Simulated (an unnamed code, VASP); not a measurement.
# C: VASP beside the unnamed code

```
C
1.0
     2.52371    0.00000    0.00000
    -1.26186    2.18560    0.00000
     0.00000    0.00000    4.15958
C
4
Direct
  0.33333 0.66667 0.99968
  0.66667 0.33333 0.49968
  0.33333 0.66667 0.37432
  0.66667 0.33333 0.87432
```

Change from the starting cell: strained cell.

Alike in both runs: task relaxation of the atoms; functional PBEsol; k mesh 9 × 9 × 6; occupations gaussian, width 0.02 eV; no spin polarisation.

```csv
,VASP,unnamed code
version,VASP 6.6.1,unnamed code
potentials or method,"VASP PAW PBE potentials, release 64 (C)","scalar-relativistic, plane waves, PAW"
plane-wave cutoff (eV),520,420
valence electrons in the cell,16,16
```

|  | VASP | unnamed code | unnamed code less VASP |
| --- | --- | --- | --- |
| gap on the k mesh at the Fermi level, each at its own relaxed structure (eV) | 3.14 | 3.15 | +0.019 |

VASP's potentials were made for PBE, not for PBEsol, and the unnamed code warns of the same on its side. The unnamed code's warnings: stress scf threshold loose.

Noted on VASP's run: the relaxation stopped at its first step, so nothing moved.

Cost of the runs:

|  | VASP | unnamed code |
| --- | --- | --- |
| wall time | not given | 0.53 s |
| run on | 1 core | 8 threads |
| processor | Intel Xeon 8259CL | Arm Neoverse V1 |
| launch command | `mpirun -np 1 vasp_std > vasp.out` | `dft run input.yaml --threads 8 --pin off --max-ram 22528MiB --backend cpu --events-out ev --progress --plain --runs-dir out` |

Each time is that of a single run on a shared host, so it is rough. The unnamed code's time covers its whole relaxation, of 2 steps. The unnamed code was a development build.
